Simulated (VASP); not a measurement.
Set up this calculation in VASP 6.6.1, as the native input.

* Task: G0W0 quasiparticle levels
* Functional: PBE
* Potentials or basis: VASP PAW PBE potentials, release 64 (Li_GW, Cl_GW)
* Cutoff: 500 eV
* k mesh: 6 × 6 × 6
* Occupations: gaussian, width 0.01 eV
* Spin: no spin polarisation
* Dipole correction: no
* GW scheme: G0W0
* GW iterations: 1
* Cutoff of the response function: 150
* Frequency points: 48
* Empty bands: 44
* Further INCAR settings: ALGO = EVGW0; EDIFF = 1e-08; NBANDS = 48

LiCl:

```
CELL_PARAMETERS angstrom
0.00000 2.55604 2.55604
2.55604 0.00000 2.55604
2.55604 2.55604 0.00000
ATOMIC_POSITIONS crystal
Li 0.00000 0.00000 0.00000
Cl 0.50000 0.50000 0.50000
```

One way to write it, as run:

POSCAR

```
LiCl
1.0
    0.0000000000      2.5560369926      2.5560369926
    2.5560369926      0.0000000000      2.5560369926
    2.5560369926      2.5560369926      0.0000000000
Li Cl
1 1
Direct
    0.0000000000      0.0000000000      0.0000000000
    0.5000000000      0.5000000000      0.5000000000
```

INCAR.step1

```
SYSTEM = LiCl
  PREC = Accurate
  ENCUT = 500
  EDIFF = 1E-8
  ISMEAR = 0
  SIGMA = 0.01
  LREAL = .False.
  LASPH = .True.
  NELM = 80
  ALGO = Normal
  LWAVE = .True.
  LCHARG = .False.
  GGA = PE
```

INCAR.step2

```
SYSTEM = LiCl
  PREC = Accurate
  ENCUT = 500
  EDIFF = 1E-8
  ISMEAR = 0
  SIGMA = 0.01
  LREAL = .False.
  LASPH = .True.
  NELM = 1
  ALGO = Exact
  LWAVE = .True.
  LCHARG = .False.
  GGA = PE
  NBANDS = 48
  LOPTICS = .True.
  ISTART = 1
```

INCAR.step3

```
SYSTEM = LiCl
  PREC = Accurate
  ENCUT = 500
  EDIFF = 1E-8
  ISMEAR = 0
  SIGMA = 0.01
  LREAL = .False.
  LASPH = .True.
  ALGO = EVGW0
  LWAVE = .False.
  LCHARG = .False.
  GGA = PE
  NELMGW = 1
  NBANDS = 48
  ENCUTGW = 150.0
  NOMEGA = 48
  PRECFOCK = Fast
  ISTART = 1
  NBANDSGW = 12
```

KPOINTS

```
regular mesh
0
Gamma
  6 6 6
  0 0 0
```

Potentials or basis: VASP PAW PBE potentials, release 64 (Li_GW, Cl_GW).

Command:

```sh
$ cat potpaw_PBE.64/Li_GW/POTCAR potpaw_PBE.64/Cl_GW/POTCAR > POTCAR
$ cp INCAR.step1 INCAR
$ mpirun -np 1 vasp_std > vasp.out
$ cp INCAR.step2 INCAR
$ mpirun -np 1 vasp_std > vasp.out
$ cp INCAR.step3 INCAR
$ mpirun -np 1 vasp_std > vasp.out
```

It gave:

```yaml
Quasiparticle_gap: 8.78 eV
Least_direct_quasiparticle_gap: 8.78 eV
Band_gap_of_the_starting_levels_on_the_mesh: 6.38 eV
Least_direct_gap_of_the_starting_levels_on_the_mesh: 6.38 eV
```

Caveat: bands, screening cutoff and mesh are small and nothing is extrapolated, so the quasiparticle values aren't converged.

Run time: 2.3 min on 1 thread of Intel(R) Xeon(R) 6975P-C (Granite Rapids) (shared host), peak memory 0.38 GiB.
